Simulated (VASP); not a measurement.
# CrGe4Mo (P4/mmm) in VASP: a series of runs

The runs below take CrGe4Mo through single point, relaxation of shape and atoms at fixed volume, with PBE.

Everything below comes from runs of VASP 6.6.1. Logs are shortened: lines on timing, memory, paths and dates and some standing lists are left out, and cuts for length are marked.

## (1) The cell of the first run

It takes space group P4/mmm (No. 123, tetragonal). The conventional cell has a = 3.290 Å, b = 3.290 Å, c = 8.170 Å, α = 90.00°, β = 90.00°, γ = 90.00°. Cr (site symmetry 4/mmm) has 10 Ge at 2.65 to 2.73 Å and 4 Cr at 3.29 Å within 3.5 Å. Within 3.6 Å of Ge (site symmetry 4mm) lie 4 Mo at 2.69 Å and 9 Ge at 2.71 to 3.29 Å and 1 Cr at 2.73 Å. Within 3.4 Å of Ge (site symmetry 4mm) lie 9 Ge at 2.55 to 3.29 Å and 4 Cr at 2.65 Å and 1 Mo at 2.81 Å. Within 3.6 Å of Mo (site symmetry 4/mmm) lie 10 Ge at 2.69 to 2.81 Å and 4 Mo at 3.29 Å.

## (2) Single point, PBE

The input, INCAR:

```
ALGO     = Normal         # electronic algorithm
EDIFF    = 1E-7           # SCF threshold, eV
ENCUT    = 520            # plane-wave cutoff, eV
GGA      = PE             # functional
ISIF     = 2              # what is computed and relaxed
ISMEAR   = 0              # smearing method
LASPH    = T              # aspherical terms in the spheres
LCHARG   = T              # write CHGCAR
LELF     = T              # ELF
LREAL    = F              # projectors in reciprocal space
LVHAR    = T            
LWAVE    = F              # write WAVECAR
NBANDS   = 50             # bands
NELM     = 100            # most SCF steps
PREC     = Accurate       # precision mode
SIGMA    = 0.1            # smearing width, eV
```

The input, KPOINTS:

```
k-points
0
Gamma
  12 12 6
```

The input, POSCAR:

```
CrGe4Mo
1.0
    3.2902351000      0.0000000000      0.0000000000
    0.0000000000      3.2902351000      0.0000000000
    0.0000000000      0.0000000000      8.1700603000
Cr Ge Mo
1 4 1
Direct
    0.0000000000      0.0000000000      0.0000000000
    0.0000000000      0.0000000000      0.6661190000
    0.5000000000      0.5000000000      0.1562800000
    0.0000000000      0.0000000000      0.3338810000
    0.5000000000      0.5000000000      0.8437200000
    0.5000000000      0.5000000000      0.5000000000
```

Potentials or basis: VASP PAW PBE potentials, release 64 (Cr_pv, Ge_d, Mo_sv).

Command:

```
> cat potpaw_PBE.64/Cr_pv/POTCAR potpaw_PBE.64/Ge_d/POTCAR potpaw_PBE.64/Mo_sv/POTCAR > POTCAR
> mpirun -np 1 vasp_std > vasp.out
```

OUTCAR:

```text
EDIFF = 1E-7
   ENCUT = 520
   GGA = PE
   ISIF = 2
   ISMEAR = 0
   LASPH = T
   LREAL = F
   NELM = 100
   PREC = Accurate

 ion  position               nearest neighbor table
   1  0.000  0.000  0.000-   3 2.65   5 2.65   3 2.65   5 2.65   3 2.65   5 2.65   3 2.65   5 2.65
                             4 2.73   2 2.73
   2  0.000  0.000  0.666-   6 2.69   6 2.69   6 2.69   6 2.69   4 2.71   1 2.73   5 2.74   5 2.74
                             5 2.74   5 2.74
   3  0.500  0.500  0.156-   5 2.55   1 2.65   1 2.65   1 2.65   1 2.65   4 2.74   4 2.74   4 2.74
                             4 2.74   6 2.81
   4  0.000  0.000  0.334-   6 2.69   6 2.69   6 2.69   6 2.69   2 2.71   1 2.73   3 2.74   3 2.74
                             3 2.74   3 2.74
   5  0.500  0.500  0.844-   3 2.55   1 2.65   1 2.65   1 2.65   1 2.65   2 2.74   2 2.74   2 2.74
                             2 2.74   6 2.81
   6  0.500  0.500  0.500-   2 2.69   4 2.69   2 2.69   4 2.69   2 2.69   4 2.69   2 2.69   4 2.69
                             3 2.81   5 2.81

  LATTYP: Found a simple tetragonal cell.
 ALAT       =     3.2902351000
 C/A-ratio  =     2.4831235616

  Lattice vectors:

 A1 = (   3.2902351000,   0.0000000000,   0.0000000000)
 A2 = (   0.0000000000,   3.2902351000,   0.0000000000)
 A3 = (   0.0000000000,   0.0000000000,   8.1700603000)

Analysis of symmetry for initial positions (statically):
=====================================================================
 Subroutine PRICEL returns:
 Original cell was already a primitive cell.

 Routine SETGRP: Setting up the symmetry group for a
 simple tetragonal supercell.

 Subroutine GETGRP returns: Found 16 space group operations
 (whereof 16 operations were pure point group operations)
 out of a pool of 16 trial point group operations.

The static configuration has the point symmetry D_4h.

Analysis of symmetry for dynamics (positions and initial velocities):
=====================================================================
 Subroutine PRICEL returns:
 Original cell was already a primitive cell.

 Routine SETGRP: Setting up the symmetry group for a
 simple tetragonal supercell.

 Subroutine GETGRP returns: Found 16 space group operations
 (whereof 16 operations were pure point group operations)
 out of a pool of 16 trial point group operations.

The dynamic configuration has the point symmetry D_4h.

[... 106 lines left out ...]
   EDIFF  = 0.1E-06   stopping-criterion for ELM
   LREAL  =      F    real-space projection
   EDIFFG = 0.1E-05   stopping-criterion for IOM
   NSW    =      0    number of steps for IOM
   IBRION =     -1    ionic relax: 0-MD 1-quasi-New 2-CG
   NFREE  =      0    steps in history (QN), initial steepest desc. (CG)
   ISIF   =      2    stress and relaxation
   ISYM   =      2    0-nonsym 1-usesym 2-fastsym
   POTIM  = 0.5000    time-step for ionic-motion
   TEBEG  =    0.0;   TEEND  =   0.0 temperature during run
   PSTRESS=    0.0 pullay stress
   NELECT =      82.0000    total number of electrons
   NUPDOWN=      -1.0000    fix difference up-down
   EMIN   =  10.00;   EMAX   =-10.00  energy-range for DOS
   EFERMI =   0.00;   METHOD = LEGACY
   ISMEAR =     0;   SIGMA  =   0.10  broadening in eV -4-tet -1-fermi 0-gaus
   EFERMI_NEDOS =   21; number of points for ismear=-14 and -15
   IALGO  =     38    algorithm
   IMIX   =      4    mixing-type and parameters
     AMIX     =   0.40;   BMIX     =  1.00
     AMIX_MAG =   1.60;   BMIX_MAG =  1.00
  volume/ion in A,a.u.               =      14.74        99.48
  Fermi-wavevector in a.u.,A,eV,Ry     =   1.596319  3.016606 34.670842  2.548235
  Thomas-Fermi vector in A             =   2.694100
   LORBIT       =      0    0 simple, 1 ext, 2 COOP (PROOUT), +10 PAW based schemes
   GGA     = PE    functional components
   LHFCALC =     F    Hartree Fock is set to
   AEXX    =    0.0000 exact exchange contribution
   IVDW    =     0    specifies the selected vdW correction
   LEPSILON=     F    determine dielectric tensor
   LRPA    =     F    only Hartree local field effects (RPA)
 non-spin polarized calculation
 Gauss-broadening in eV      SIGMA  =   0.10
  energy-cutoff  :      520.00
  volume of cell :       88.45
 maximum number of plane-waves:      2416
   NGX = 13   NGY = 13   NGZ = 31

 number of electron      82.0000018 magnetization

 Free energy of the ion-electron system (eV)
  ---------------------------------------------------
  ext. energy  EPLUGINS =         0.00000000
  ---------------------------------------------------
  free energy    TOTEN  =       -38.70033367 eV

  energy without entropy =      -38.69508679  energy(sigma->0) =      -38.69771023

 E-fermi :   9.8775     XC(G=0): -12.7323

 val. band max:        9.8580790629   @ k =   0.1667   0.0833   0.0000
 cond. band min:       9.8812626909   @ k =   0.0833   0.0000   0.0000
 fundamental gap:      0.0231836281
 Fermi energy:         9.8774573279

 k-point     1 :       0.0000    0.0000    0.0000
  band No.  band energies     occupation
      1     -50.9432      2.00000
      2     -33.0870      2.00000
      3     -33.0870      2.00000
      4     -32.9785      2.00000
      5     -25.0906      2.00000
      6     -25.0051      2.00000
[... 1261 lines left out ...]
     49      13.2871      0.00000
     50      14.0991      0.00000

 [... further k-points ...]

------------------------ aborting loop because EDIFF is reached ----------------------------------------

  FORCE on cell =-STRESS in cart. coord.  units (eV):
  Direction    XX          YY          ZZ          XY          YZ          ZX
  --------------------------------------------------------------------------------------
  -------------------------------------------------------------------------------------
  Total        0.1009629      0.1009629      0.1111479      0.0000000      0.0000000      0.0000000
  in kB        1.8289131      1.8289131      2.0134119      0.0000000      0.0000000      0.0000000
  external PRESSURE =       1.8904127 kB  Pullay stress =       0.0000000 kB

 VOLUME and BASIS-vectors are now :
 -----------------------------------------------------------------------------
  energy-cutoff  :      520.00
  volume of cell :       88.45
      direct lattice vectors                 reciprocal lattice vectors
     3.290235100  0.000000000  0.000000000     0.303929649  0.000000000  0.000000000
     0.000000000  3.290235100  0.000000000     0.000000000  0.303929649  0.000000000
     0.000000000  0.000000000  8.170060300     0.000000000  0.000000000  0.122398117

 POSITION                                       TOTAL-FORCE (eV/Angst)
 -----------------------------------------------------------------------------------
      0.00000      0.00000      0.00000         0.000000     -0.000000      0.000000
      0.00000      0.00000      5.44223         0.000000     -0.000000      0.013974
      1.64512      1.64512      1.27682        -0.000000     -0.000000     -0.007500
      0.00000      0.00000      2.72783         0.000000      0.000000     -0.013974
      1.64512      1.64512      6.89324         0.000000      0.000000      0.007500
      1.64512      1.64512      4.08503         0.000000     -0.000000      0.000000
 -----------------------------------------------------------------------------------
    total drift:                                0.000000     -0.000000      0.000000

  FREE ENERGIE OF THE ION-ELECTRON SYSTEM (eV)
  ---------------------------------------------------
  free  energy   TOTEN  =       -38.7003336656 eV

  energy  without entropy=      -38.6950867858  energy(sigma->0) =      -38.69771023
```

Wall time 10 min (1 thread of Intel Xeon Platinum 8259CL at 2.50GHz (Skylake/Cascade Lake), shared host); peak memory 0.5 GiB.

Results:

* Free energy: -38.7003 eV
* Pressure: 0.2 GPa
* Largest force: 0.014 eV/Å
* Band gap on the k mesh: zero (bands 41 and 42 overlap by 0.74 eV)

Forces in eV/Å, atoms in the order of the input:
```
Cr   0.000  0.000  0.000
Ge   0.000  0.000  0.014
Ge   0.000  0.000 -0.007
Ge   0.000  0.000 -0.014
Ge   0.000  0.000  0.007
Mo   0.000  0.000  0.000
```

Levels at points of the mesh, in eV from the Fermi level:
```
           k point  band 39  band 40  band 41  band 42  band 43  band 44
(0.00, 0.00, 0.00)    -0.39    -0.31    -0.31     0.03     0.54     2.48
(0.50, 0.00, 0.00)    -1.56    -0.22    -0.19     0.76     1.82     1.82
(0.50, 0.50, 0.00)    -2.16    -1.34    -1.34     0.77     1.12     1.59
(0.00, 0.00, 0.50)    -1.29     0.03     0.54     0.81     1.18     1.44
(0.50, 0.00, 0.50)    -1.53    -0.14    -0.08     0.80     1.61     2.23
(0.50, 0.50, 0.50)    -2.27    -1.39    -1.39    -0.20     0.12     0.77
```

Caveat: the run has no spin polarisation. Spin polarisation is off, so any magnetic state and its effect on volume and gap are missing.

## (3) Single point, PBE (15.18 Å³/atom)

This run uses another cell than the first one, of 15.18 Å³/atom.

The input, INCAR:

```
SYSTEM = CrGe4Mo
PREC = Accurate
ENCUT = 520
EDIFF = 1E-6
ISMEAR = 0
SIGMA = 0.1
LREAL = .FALSE.
LASPH = .TRUE.
NELM = 100
ALGO = Normal
ISIF = 2
LWAVE = .FALSE.
LCHARG = .FALSE.
GGA = PE
NBANDS = 50
```

The input, KPOINTS:

```
regular mesh
0
G
  12 12 6
  0 0 0
```

The input, POSCAR:

```
CrGe4Mo
1.0
    3.3223764027      0.0000000000      0.0000000000
    0.0000000000      3.3223764027      0.0000000000
    0.0000000000      0.0000000000      8.2531299187
Cr Ge Mo
1 4 1
Direct
    0.0000000000      0.0000000000      0.0000000000
    0.0000000000      0.0000000000      0.6652166940
    0.5000000000      0.5000000000      0.1560563019
    0.0000000000      0.0000000000      0.3347833060
    0.5000000000      0.5000000000      0.8439436981
    0.5000000000      0.5000000000      0.5000000000
```

Potentials or basis: VASP PAW PBE potentials, release 64 (Cr_pv, Ge_d, Mo_sv).

Command:

```
> cat potpaw_PBE.64/Cr_pv/POTCAR potpaw_PBE.64/Ge_d/POTCAR potpaw_PBE.64/Mo_sv/POTCAR > POTCAR
> mpirun -np 1 vasp_std > vasp.out
```

It took 11 min on 1 thread of Intel Xeon Platinum 8259CL at 2.50GHz (Skylake/Cascade Lake), shared host; peak memory 0.53 GiB.

It converged, with:

| Item | Value |
| --- | --- |
| Free energy | -38.6688 eV |
| Pressure | -3.8 GPa |
| Largest force | 0.010 eV/Å |
| Band gap on the k mesh | zero (bands 41 and 42 overlap by 0.72 eV) |

Forces in eV/Å, atoms in the order of the input:
```
Cr   0.000  0.000  0.000
Ge   0.000  0.000  0.010
Ge   0.000  0.000 -0.007
Ge   0.000  0.000 -0.010
Ge   0.000  0.000  0.007
Mo   0.000  0.000  0.000
```

Levels at points of the mesh, in eV from the Fermi level:
| k point | band 37 | band 38 | band 39 | band 40 | band 41 | band 42 | band 43 | band 44 | band 45 | band 46 |
| --- | --- | --- | --- | --- | --- | --- | --- | --- | --- | --- |
| (0.00, 0.00, 0.00) | -1.13 | -0.37 | -0.37 | -0.27 | -0.27 | 0.03 | 0.51 | 2.34 | 2.66 | 2.91 |
| (0.50, 0.00, 0.00) | -1.93 | -1.70 | -1.50 | -0.20 | -0.18 | 0.73 | 1.69 | 1.74 | 2.44 | 2.55 |
| (0.50, 0.50, 0.00) | -3.51 | -2.08 | -2.08 | -1.33 | -1.33 | 0.74 | 1.06 | 1.49 | 1.92 | 2.29 |
| (0.00, 0.00, 0.50) | -1.45 | -1.22 | -1.22 | 0.03 | 0.51 | 0.72 | 1.05 | 1.40 | 1.40 | 1.50 |
| (0.50, 0.00, 0.50) | -1.72 | -1.55 | -1.45 | -0.13 | -0.07 | 0.77 | 1.51 | 2.10 | 2.20 | 3.62 |
| (0.50, 0.50, 0.50) | -2.27 | -2.20 | -2.20 | -1.36 | -1.36 | -0.21 | 0.07 | 0.74 | 1.92 | 2.34 |

Caveat: the cell stands under tension; the run has no spin polarisation.

## (4) Relaxation of shape and atoms at fixed volume, PBE (15.63 Å³/atom)

This run uses another cell than the first one, of 15.63 Å³/atom.

The input, INCAR:

```
SYSTEM = CrGe4Mo
  PREC = Accurate
  ENCUT = 600
  EDIFF = 1E-7
  ISMEAR = 0
  SIGMA = 0.1
  LREAL = .FALSE.
  LASPH = .TRUE.
  NELM = 80
  ALGO = Fast
  ISIF = 4
  LWAVE = .FALSE.
  LCHARG = .FALSE.
  GGA = PE
  IBRION = 2
  NSW = 50
  EDIFFG = -0.01
```

The input, KPOINTS:

```
Automatic mesh
0
G
  12 12 6
  0 0 0
```

POSCAR: that of step 3 with these lines changed.

```diff
@@ -2,5 +2,5 @@
 1.0
-    3.3223764027      0.0000000000      0.0000000000
-    0.0000000000      3.3223764027      0.0000000000
-    0.0000000000      0.0000000000      8.2531299187
+    3.3543242895      0.0000000000      0.0000000000
+    0.0000000000      3.3543242895      0.0000000000
+    0.0000000000      0.0000000000      8.3324918056
 Cr Ge Mo
```

Command:

```
> cat potpaw_PBE.64/Cr_pv/POTCAR potpaw_PBE.64/Ge_d/POTCAR potpaw_PBE.64/Mo_sv/POTCAR > POTCAR
> mpirun -np 1 vasp_std > vasp.out
```

Run time: 43 min. Hardware: 1 thread of Oxide Virtual Turin-like, shared host; peak memory 0.61 GiB.

Results (log left out):

| Property | Result |
| --- | --- |
| Free energy | -38.5744 eV |
| Energy gained by relaxing | 0.1 meV/atom |
| Ionic steps | 4 |
| Pressure after relaxing | -7.5 GPa |
| Largest force after relaxing | 0.004 eV/Å |
| Band gap on the k mesh | zero (bands 41 and 42 overlap by 0.69 eV) |

Forces in eV/Å, atoms in the order of the input:
```
Cr   0.000  0.000  0.000
Ge   0.000  0.000 -0.004
Ge   0.000  0.000  0.001
Ge   0.000  0.000  0.004
Ge   0.000  0.000 -0.001
Mo   0.000  0.000  0.000
```

Step by step:
| step | energy change (eV) | largest force (eV/Å) | pressure (GPa) | volume (Å³) |
| --- | --- | --- | --- | --- |
| 1 | 0.0000 | 0.0929 | -7.57 | 93.75 |
| 2 | -0.0006 | 0.0277 | -7.50 | 93.75 |
| 3 | -0.0007 | 0.0152 | -7.49 | 93.75 |
| 4 | -0.0008 | 0.0041 | -7.47 | 93.75 |

Final structure:
```
Cr Ge Mo
1.0
     3.35416    0.00000    0.00000
     0.00000    3.35416    0.00000
     0.00000    0.00000    8.33332
Cr Ge Mo
1 4 1
Direct
  0.00000 0.00000 0.00000
  0.00000 0.00000 0.66441
  0.50000 0.50000 0.15576
  0.00000 0.00000 0.33559
  0.50000 0.50000 0.84424
  0.50000 0.50000 0.50000
```

Levels at points of the mesh, in eV from the Fermi level:
```tsv
k point	band 39	band 40	band 41	band 42	band 43	band 44
(0.00, 0.00, 0.00)	-0.36	-0.24	-0.24	0.03	0.48	2.20
(0.50, 0.00, 0.00)	-1.45	-0.18	-0.16	0.71	1.57	1.68
(0.50, 0.50, 0.00)	-1.99	-1.31	-1.31	0.71	1.01	1.40
(0.00, 0.00, 0.50)	-1.15	0.03	0.48	0.63	0.92	1.36
(0.50, 0.00, 0.50)	-1.37	-0.11	-0.06	0.74	1.42	1.99
(0.50, 0.50, 0.50)	-2.13	-1.32	-1.32	-0.21	0.03	0.71
```

Caveat: the run has no spin polarisation. Spin polarisation is off, so any magnetic state and its effect on volume and gap are missing.

## (5) The runs side by side

```tsv
task	cell	cutoff (eV)	gap on the mesh (eV)	pressure (GPa)	largest force (eV/Å)
single point	a = 3.290, b = 3.290, c = 8.170 Å, 6 atoms	520	none	0.2	0.01
single point	a = 3.322, b = 3.322, c = 8.253 Å, 6 atoms	520	none	-3.8	0.01
relaxation of shape and atoms at fixed volume	relaxed from a = 3.354, b = 3.354, c = 8.332 Å, 6 atoms	600	none	-7.5	-
```

Alike in all rows: level PBE; potentials or basis VASP PAW PBE potentials, release 64 (Cr_pv, Ge_d, Mo_sv); no spin polarisation; k mesh 12 × 12 × 6; smearing gaussian 0.1 eV.

Caveats: the run has no spin polarisation; the cell stands under tension (at least some runs).

Total energies depend on the potentials used, so only differences within one code and one set of settings carry meaning.
